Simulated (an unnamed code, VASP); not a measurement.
One calculation of In3As, two programs

File INCAR:

```
SYSTEM = In3As
PREC     = Accurate       ! precision mode
ENCUT    = 520            ! plane-wave cutoff, eV
EDIFF    = 1E-6           ! SCF threshold, eV
ISMEAR   = 0              ! smearing method
SIGMA    = 0.15           ! smearing width, eV
LREAL    = .False.        ! projectors in reciprocal space
LASPH    = .True.         ! aspherical terms in the spheres
NELM     = 60             ! most SCF steps
ALGO     = Fast           ! electronic algorithm
ISIF     = 2              ! what is computed and relaxed
LWAVE    = .False.        ! write WAVECAR
LCHARG   = .False.        ! write CHGCAR
GGA      = PS             ! functional
IVDW     = 12             ! dispersion correction
NBANDS   = 30             ! bands
```

Contents of KPOINTS:

```
regular mesh
0
Gamma
  10 10 10
  0 0 0
```

POSCAR

```
In3As
1.0
    4.5024438172      0.0000000000      0.0000000000
    0.0000000000      4.6825415699      0.0000000000
    0.0000000000      0.0000000000      4.5024438172
In As
3 1
Direct
    0.0000000000      0.5000000000      0.5000000000
    0.5000000000      0.0000000000      0.5000000000
    0.5000000000      0.5000000000      0.0000000000
    0.0000000000      0.0000000000      0.0000000000
```

Input for the unnamed code:

```yaml
crystal:
  lattice:
    - [4.5024438172, 0.0, 0.0]
    - [0.0, 4.6825415699, 0.0]
    - [0.0, 0.0, 4.5024438172]
  atoms:
    - { symbol: In, position: [0.0, 0.5, 0.5] }
    - { symbol: In, position: [0.5, 0.0, 0.5] }
    - { symbol: In, position: [0.5, 0.5, 0.0] }
    - { symbol: As, position: [0.0, 0.0, 0.0] }
basis:
  ecutwfc: 420
kpoints:
  mp_grid: { grid: [10, 10, 10] }
hamiltonian:
  xc: pbesol
  dispersion: d3bj
scf:
  occupations: { method: gaussian, width: 0.15 }
output:
  forces: true
  stress: true
  eigenvalues: true
```

Change from the starting cell: strain +0.0400 x Voigt [0, 1, 0, 0, 0, 0], atoms carried along.

Alike in both runs: task single point; functional PBEsol; dispersion D3(BJ); k mesh 10 × 10 × 10; occupations gaussian, width 0.15 eV; no spin polarisation.

```csv
,VASP,unnamed code
version,VASP 6.6.1,unnamed code
potentials or method,"VASP PAW PBE potentials, release 64 (In_d, As)","scalar-relativistic, plane waves, PAW"
plane-wave cutoff (eV),520,420
valence electrons in the cell,44,54
```

|  | VASP | unnamed code | unnamed code less VASP |
| --- | --- | --- | --- |
| gap on the k mesh at the Fermi level (eV) | none | none | - |
| pressure (GPa) | -2.2 | -2.1 | +0.02 |
| traceless stress, the component that is largest in VASP (GPa) | 0.11 | 0.11 | -0.002 |

VASP's potentials were made for PBE, not for PBEsol. A gap of «none» marks a metal or a gap that the smearing closes. VASP's potentials hold 44 valence electrons a cell and the unnamed code's 54, so a difference there can come from the potentials and not from the codes.

Run times:

|  | unnamed code | VASP |
| --- | --- | --- |
| wall time | 34 s | not given |
| run on | 1 thread | 1 core |
| processor | Intel Xeon at 2.5 GHz (Skylake/Cascade Lake) | Intel Xeon Platinum 8275CL (Skylake/Cascade Lake) |
| launch command | `dft run input.yaml --threads 1 --pin off --max-ram 2560MiB --backend cpu --events-out ev --progress --plain --runs-dir out` | `mpirun -np 1 vasp_std > vasp.out` |

Each time is that of a single run on a host shared with other jobs, which can slow it. A run may also have computed things that aren't shown. The unnamed code was a development build. These times show the scale of the cost.
